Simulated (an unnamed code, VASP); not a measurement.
One calculation of ZrO2, two programs

INCAR

```
SYSTEM = ZrO2
ALGO     = Normal         ! electronic algorithm
EDIFF    = 1E-6           ! SCF threshold, eV
ENCUT    = 600            ! plane-wave cutoff, eV
GGA      = PE             ! functional
GGA_COMPAT= .False.      
ISIF     = 2              ! what is computed and relaxed
ISMEAR   = 0              ! smearing method
LASPH    = .True.         ! aspherical terms in the spheres
LCHARG   = .True.         ! write CHGCAR
LELF     = .True.         ! ELF
LREAL    = .False.        ! projectors in reciprocal space
LVHAR    = .True.       
LWAVE    = .False.        ! write WAVECAR
NBANDS   = 19             ! bands
NELM     = 120            ! most SCF steps
PREC     = Accurate       ! precision mode
SIGMA    = 0.05           ! smearing width, eV
```

KPOINTS

```
k-points
0
Gamma
  8 8 8
  0 0 0
```

File POSCAR:

```
ZrO2
1.0
    0.0000000000      2.5350000000      2.5350000000
    2.5350000000      0.0000000000      2.5350000000
    2.5350000000      2.5350000000      0.0000000000
Zr O
1 2
Direct
   -0.0072644012     -0.0072644012      0.0072644012
    0.2707100592      0.2707100592      0.2292899408
    0.7707100592      0.7707100592      0.7292899408
```

Input for the unnamed code:

```yaml
crystal:
  lattice:
    - [0.0, 2.535, 2.535]
    - [2.535, 0.0, 2.535]
    - [2.535, 2.535, 0.0]
  atoms:
    - { symbol: Zr, position: [-0.0072644012, -0.0072644012, 0.0072644012] }
    - { symbol: O, position: [0.2707100592, 0.2707100592, 0.2292899408] }
    - { symbol: O, position: [0.7707100592, 0.7707100592, 0.7292899408] }
basis:
  ecutwfc: 420
kpoints:
  mp_grid: { grid: [8, 8, 8] }
hamiltonian:
  xc: pbe
scf:
  occupations: { method: gaussian, width: 0.05 }
output:
  forces: true
  stress: true
  eigenvalues: true
  write_density: true
  write_potential: true
  elf: true
  volumetric_format: npy
```

Change from the starting cell: mode 4 (250.5 1/cm) frozen in, largest displacement +0.105 Å.

Alike in both runs: task single point; functional PBE; k mesh 8 × 8 × 8; occupations gaussian, width 0.05 eV; no spin polarisation.

```csv
,VASP,unnamed code
version,VASP 6.6.1,unnamed code
potentials or method,"VASP PAW PBE potentials, release 64 (Zr_sv, O)","scalar-relativistic, plane waves, PAW"
plane-wave cutoff (eV),600,420
valence electrons in the cell,24,24
```

|  | VASP | unnamed code | unnamed code less VASP |
| --- | --- | --- | --- |
| gap on the k mesh at the Fermi level (eV) | 3.33 | 3.34 | +0.006 |
| least direct gap on the mesh (eV) | 3.81 | 3.82 | +0.005 |
| pressure (GPa) | 9.1 | 9.0 | -0.12 |
| traceless stress, the component that is largest in VASP (GPa) | -0.30 | -0.28 | +0.017 |
| rms of the force components (eV/Å) | 0.370 | 0.365 | -0.0058 |

Atom by atom the forces differ by 0.006 eV/Å (rms over components). The functional is the same, so the differences come from potentials, cutoffs and numerics.

Run times:

|  | unnamed code | VASP |
| --- | --- | --- |
| wall time | 0.79 s | not given |
| run on | 2 threads | 1 core |
| processor | AMD EPYC 9R45 (Zen 5) | Intel Xeon 8259CL |
| launch command | `dft run input.yaml --threads 2 --pin off --max-ram 5120MiB --backend cpu --events-out ev --progress --plain --runs-dir out` | `mpirun -np 1 vasp_std > vasp.out` |

Each run was timed once on a host shared with other jobs, which can slow it. A time includes anything else that the run computed. The unnamed code was a development build.
